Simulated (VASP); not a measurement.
Wanted: the native input for a VASP 6.6.1 run.

| Item | Value |
| --- | --- |
| Task | single point |
| Functional | PBEsol |
| Potentials or basis | VASP PAW PBE potentials, release 64 (Co_sv) |
| Cutoff | 690 eV |
| k mesh | 11 × 11 × 11 |
| Occupations | fermi-dirac, width 0.05 eV |
| Spin | collinear spin, ferromagnetic start |
| Starting moments | [1.7, 1.7] μB |
| Dipole correction | no |
| Further INCAR settings | ALGO = Normal; EDIFF = 1e-06; NBANDS = 28 |

The structure of Co lies in POSCAR:

```
Co
1.0
    0.0000000000      2.4251754294      2.4251754294
    2.4251754294      0.0000000000      2.4251754294
    2.4251754294      2.4251754294      0.0000000000
Co
2
Direct
    0.1250000000      0.1250000000      0.1250000000
    0.8750000000      0.8750000000      0.8750000000
```

This isn't the form of Co at room conditions, which is hcp.

These files were run (other wordings do the same):

INCAR

```
  PREC = Accurate
  ENCUT = 690
  EDIFF = 1E-6
  ISMEAR = -1
  SIGMA = 0.05
  LREAL = False
  LASPH = True
  NELM = 200
  ALGO = Normal
  ISIF = 2
  LWAVE = False
  LCHARG = False
  ISPIN = 2
  MAGMOM = 1.7 1.7
  LORBIT = 11
  LMAXMIX = 4
  GGA = PS
  NBANDS = 28
  GGA_COMPAT = False
```

KPOINTS

```
Automatic mesh
0
Gamma
  11 11 11
```

Potentials or basis: VASP PAW PBE potentials, release 64 (Co_sv).

Command:

```bash
$ cat potpaw_PBE.64/Co_sv/POTCAR > POTCAR
$ mpirun -np 1 vasp_std > vasp.out
```

It gave:

```
Pressure                                              : -0.9 GPa
Net moment                                            : 0.72 μB per cell
Site moments                                          : Co +0.36 μB
Valence electrons inside the program's atomic spheres : Co 15.19
```

Caveat: the PAW data sets were made with another functional, which shifts forces and pressure a little.

It took 2.9 min on 1 thread of AMD EPYC 7R43 64-Core Processor (Zen 3) (shared host), peak memory 0.2 GiB.
